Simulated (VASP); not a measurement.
Input of a VASP 6.6.1 run:

Contents of INCAR:

```
SYSTEM = In16HO24
PREC = Accurate
ENCUT = 520
EDIFF = 1E-6
ISMEAR = -1
SIGMA = 0.01
LREAL = Auto
LASPH = .True.
NELM = 120
ALGO = Normal
ISIF = 2
LWAVE = .False.
LCHARG = .False.
GGA = CA
NBANDS = 202
NELECT = 352.0
GGA_COMPAT = .False.
```

Contents of KPOINTS:

```
Automatic mesh
0
Gamma
  1 1 1
  0.25 0.25 0.25
```

File POSCAR:

```
In16HO24
1.0
   -5.1442825100      5.1442825100      5.1442825100
    5.1442825100     -5.1442825100      5.1442825100
    5.1442825100      5.1442825100     -5.1442825100
In O H
16 24 1
Direct
    0.2849020800      0.5329383900      0.7505579600
    0.7114178700      0.4601596700      0.2423573100
   -0.0020307900      0.4958719200     -0.0050619000
   -0.0093185300      0.0009432100      0.4984206000
    0.7542354400      0.2742156600      0.5313550600
    0.2177786300      0.7272732200      0.4576704800
    0.7755476200      0.0249466800      0.7491484600
    0.2117152700      0.9666582600      0.2442533100
    0.5212373400      0.7374597900      0.2773244100
    0.7473920300      0.7802419100      0.0324084500
    0.4979297900     -0.0036018700     -0.0012918000
    0.5176109900      0.4807982100      0.4981336400
    0.2448816600      0.2121099000      0.9622211300
    0.4670508400      0.2490871700      0.7182440200
    0.9660925600      0.2485964200      0.2123015200
    0.0325994000      0.7483341300      0.7832152400
    0.5137170300      0.7500777900      0.5427573400
    0.7803785000      0.5375875300      0.5313224300
    0.5030048900      0.2300692300      0.9604941900
    0.7681065100      0.7250705800      0.2617135100
    0.2481314400      0.4730577100      0.4692091100
    0.2698722300      0.0051861500      0.0404964300
    0.4553291700      0.4574892600      0.2286284500
    0.9541682000      0.7262487900      0.9914181400
    0.7369082800      0.2227923600      0.2697774200
    0.9573149800      0.5009984600      0.2302532000
    0.2267881400      0.9736796500      0.5044644400
    0.0418162700      0.2694875600      0.0068854300
    0.0361874900      0.4890967300      0.7624991000
    0.7238373500      0.9866805600      0.9535647400
    0.2661986200      0.7350408500      0.2305941900
    0.9851646200      0.9516321200      0.7253506100
    0.7272871200      0.2596278700      0.7710117300
    0.2590034700      0.7692687000      0.7222670400
    0.2244580200      0.2712045100      0.7343633400
    0.4875176400      0.7590794000      0.0333601300
    0.0065419200      0.0489036200      0.2729902300
    0.7481417800      0.0192009400      0.4894758900
    0.5443907500      0.5308409100      0.7679177000
    0.4678450500      0.2157584100      0.4539272600
    0.3787862500      0.6172073600      0.5171972100
```

Potentials or basis: VASP PAW LDA potentials, release 64 (In_d, O, H).

Launch:

```sh
$ cat potpaw_LDA.64/In_d/POTCAR potpaw_LDA.64/O/POTCAR potpaw_LDA.64/H/POTCAR > POTCAR
$ mpirun -np 1 vasp_std > vasp.out
```

(1) Predict the largest force.

## Answers

(1) 0.157 eV/Å.

Caveat: the k points lie up to 0.86 Å⁻¹ apart, too coarse for converged energies, forces and pressures; the cell carries a net charge on a neutralising background, which shifts energy and pressure.

Run time: the LDA single point behind this (41 atoms in its input) took 7.1 min of wall time on one MPI rank of virtual AMD Turin. The host was shared with other jobs, which can slow a run.
